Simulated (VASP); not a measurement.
GaH:

```xyz
2
Lattice="2.8982 0.0000 0.0000 -1.4491 2.5099 0.0000 0.0000 0.0000 3.4718" Properties=species:S:1:pos:R:3 pbc="T T T"
Ga    0.0000    0.0000    0.0000
H     0.0000    0.0000    1.7359
```

The cell was generated, and may not be a known phase.

```yaml
Program: VASP 6.6.1
Task: relaxation of cell and atoms
Functional: PBE
Potentials_or_basis: VASP PAW PBE potentials, release 64 (Ga_d, H)
Cutoff: 600 eV
k_mesh: 6 × 6 × 4
Occupations: gaussian, width 0.15 eV
Spin: no spin polarisation
```

At the start: pressure -2.6 GPa; volume 12.63 Å³/atom.

**Question.** How do energy, volume and symmetry change on relaxing?

**Answer.** Over 5 steps the energy falls by 10.9 meV/atom and the volume is 11.80 Å³/atom (-6.6 %); space group P6/mmm (No. 191, to 0.1 Å) before and after.

The path:
```csv
step,energy change (eV),largest force (eV/Å),pressure (GPa),volume (Å³)
1,0.0000,0.0000,-2.61,25.25
2,-0.0159,0.0000,-1.62,24.51
3,-0.0213,0.0000,-0.59,23.84
4,-0.0213,0.0000,-0.49,23.79
5,-0.0218,0.0000,0.10,23.60
```

Final structure:
```
Ga H
1.0
     2.80452    0.00000    0.00000
    -1.40226    2.42878    0.00000
     0.00000    0.00000    3.46426
Ga H
1 1
Direct
  0.00000 0.00000 0.00000
  0.00000 0.00000 0.50000
```

Caveat: the k points lie up to 0.45 Å⁻¹ apart in the final cell, too coarse for converged energies and pressures of a metal.

Run time: the PBE cell relaxation behind this (2 atoms in its input) needed 42 s (wall time) on one MPI rank of Intel Xeon 8259CL. Launch command: `mpirun -np 1 vasp_std > vasp.out`. The host was shared, so the time is rough.
